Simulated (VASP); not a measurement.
Wanted: the native input for a VASP 6.6.1 run.

| Property | Result |
| --- | --- |
| Task | single point |
| Functional | PBE |
| Potentials or basis | VASP PAW PBE potentials, release 64 (Rb_sv, Ho_3, Br), 4f in core |
| Cutoff | 500 eV |
| k mesh | 6 × 6 × 2 |
| Occupations | gaussian, width 0.1 eV |
| Spin | no spin polarisation |
| Dipole correction | no |
| Further INCAR settings | ALGO = Normal; EDIFF = 1e-06; NBANDS = 32 |

The structure of RbHoBr4 lies in POSCAR:

```
RbHoBr4
1.0
    5.2473867173      0.0000000000      0.0000000000
   -2.6236933586      4.5443702006      0.0000000000
    0.0000000000      0.0000000000      8.1425360441
Rb Ho Br
1 1 4
Direct
    0.0000000000      0.0000000000      0.0000000000
    0.0000000000      0.0000000000      0.5000000000
    0.3333333333      0.6666666667      0.7027855721
    0.3333333333      0.6666666667      0.2972144279
    0.6666666667      0.3333333333      0.7027855721
    0.6666666667      0.3333333333      0.2972144279
```

The cell was generated, and may not be a known phase.

These files were run (other wordings do the same):

INCAR

```
  ALGO = Normal
  EDIFF = 1E-6
  ENCUT = 500
  GGA = PE
  GGA_COMPAT = False
  ISIF = 2
  ISMEAR = 0
  LASPH = True
  LCHARG = False
  LMAXMIX = 6
  LREAL = False
  LWAVE = False
  NBANDS = 32
  NELM = 200
  PREC = Accurate
  SIGMA = 0.1
```

KPOINTS

```
k-points
0
Gamma
  6 6 2
```

Potentials or basis: VASP PAW PBE potentials, release 64 (Rb_sv, Ho_3, Br), 4f in core.

Run with:

```console
$ cat potpaw_PBE.64/Rb_sv/POTCAR potpaw_PBE.64/Ho_3/POTCAR potpaw_PBE.64/Br/POTCAR > POTCAR
$ mpirun -np 1 vasp_std > vasp.out
```

It gave:

* Pressure: 0.0 GPa
* Largest force: 0.008 eV/Å
* Band gap on the k mesh: 0.10 eV (least direct gap 0.57 eV)

Caveat: spin-orbit coupling is left out, which moves the levels of the heavy elements; the 4f electrons are frozen in the core, so they carry no moment and show no levels.

It took 2.4 min on 1 thread of AMD EPYC 7R13 Processor (Zen 3), with other jobs on the host, peak memory 0.3 GiB.
